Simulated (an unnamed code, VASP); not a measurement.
**KHF2: VASP beside the unnamed code**

```
K H F
1.0
    -2.76890    2.76890    3.31977
     2.76890   -2.76890    3.31977
     2.76890    2.76890   -3.31977
K H F
2 2 4
Direct
  0.25000 0.25000 0.00000
  0.75000 0.75000 0.00000
  0.50000 0.00000 0.50000
  0.00000 0.50000 0.50000
  0.64507 0.14507 0.79015
  0.14507 0.35493 0.50000
  0.35493 0.85493 0.20985
  0.85493 0.64507 0.50000
```

Alike in both runs: functional r2SCAN; k mesh 8 × 8 × 8; occupations fermi-dirac, width 0.02 eV; no spin polarisation.

The unnamed code relaxed the structure, and its values are those at the end. VASP's run is a single point on that final structure, the one shown.

|  | VASP | unnamed code |
| --- | --- | --- |
| version | VASP 6.6.1 | unnamed code |
| potentials or method | VASP PAW PBE potentials, release 64 (K_sv, H, F) | PAW plane waves |
| plane-wave cutoff (eV) | 520 | 500 |
| valence electrons in the cell | 48 | 48 |

```tsv
	VASP	unnamed code	unnamed code less VASP
gap on the k mesh at the Fermi level (eV)	8.16	8.18	+0.018
pressure (GPa)	1.5	1.5	+0.02
rms of the force components (eV/Å)	0.034	0.001	-0.0327
```

VASP's potentials were made for PBE, not for r2SCAN. The unnamed code's warnings: stress scf threshold loose.

Time and hardware:

- unnamed code: 62 s of wall time on 2 threads of an Arm Neoverse V1, started by `dft run input.yaml --threads 2 --pin off --max-ram 5632MiB --backend cpu --events-out ev --progress --plain --runs-dir out`.

Each time is that of a single run on a shared host, so it is rough. The unnamed code's time covers its whole relaxation, of 4 steps. The unnamed code was a development build. These times show the scale of the cost.
